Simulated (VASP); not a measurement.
Here is a VASP 6.6.1 calculation.

File POSCAR:

```
K2S
1.0
    0.0000000000      3.7027186978      3.7027186978
    3.7027186978      0.0000000000      3.7027186978
    3.7027186978      3.7027186978      0.0000000000
K S
2 1
Direct
    0.2500000000      0.2500000000      0.2500000000
    0.7500000000      0.7500000000      0.7500000000
    0.0000000000      0.0000000000      0.0000000000
```

File INCAR.step1:

```
SYSTEM = K2S
ALGO = Normal
EDIFF = 1E-5
ENCUT = 400
GGA = PE
GGA_COMPAT = .FALSE.
ISIF = 2
ISMEAR = 0
LASPH = .TRUE.
LCHARG = .FALSE.
LREAL = .FALSE.
LWAVE = .TRUE.
NBANDS = 19
NELM = 120
PREC = Accurate
SIGMA = 0.01
```

The input INCAR.step2:

```
SYSTEM = K2S
AEXX = 1.0
AGGAC = 1.0
ALDAC = 1.0
ALGO = Normal
EDIFF = 1E-6
ENCUT = 400
GGA = PE
GGA_COMPAT = .FALSE.
HFSCREEN = 0.1
ISIF = 2
ISMEAR = 0
ISTART = 1
LASPH = .TRUE.
LCHARG = .FALSE.
LHFCALC = .TRUE.
LREAL = .FALSE.
LWAVE = .FALSE.
NBANDS = 19
NELM = 120
PREC = Accurate
PRECFOCK = Normal
SIGMA = 0.01
```

The input KPOINTS:

```
k-points
0
G
  4 4 4
  0 0 0
```

Potentials or basis: VASP PAW PBE potentials, release 64 (K_sv, S).

Run with:

```sh
$ cat potpaw_PBE.64/K_sv/POTCAR potpaw_PBE.64/S/POTCAR > POTCAR
$ cp INCAR.step1 INCAR
$ mpirun -np 1 vasp_std > vasp.out
$ cp INCAR.step2 INCAR
$ mpirun -np 1 vasp_std > vasp.out
```

Task: What does it give for the band gap on the k mesh?

Result: 7.75 eV (least direct gap 7.90 eV).

Task: Predict the pressure.

Result: -0.9 GPa.

Caveat: the PAW data sets were made with another functional, which shifts forces and pressure a little. A k mesh can miss the band edges.

A run of the VASP calculation behind this (3 atoms in its input) took 31 min of wall time on one MPI rank of Intel Xeon Platinum 8375C (Ice Lake). The host was shared with other jobs.
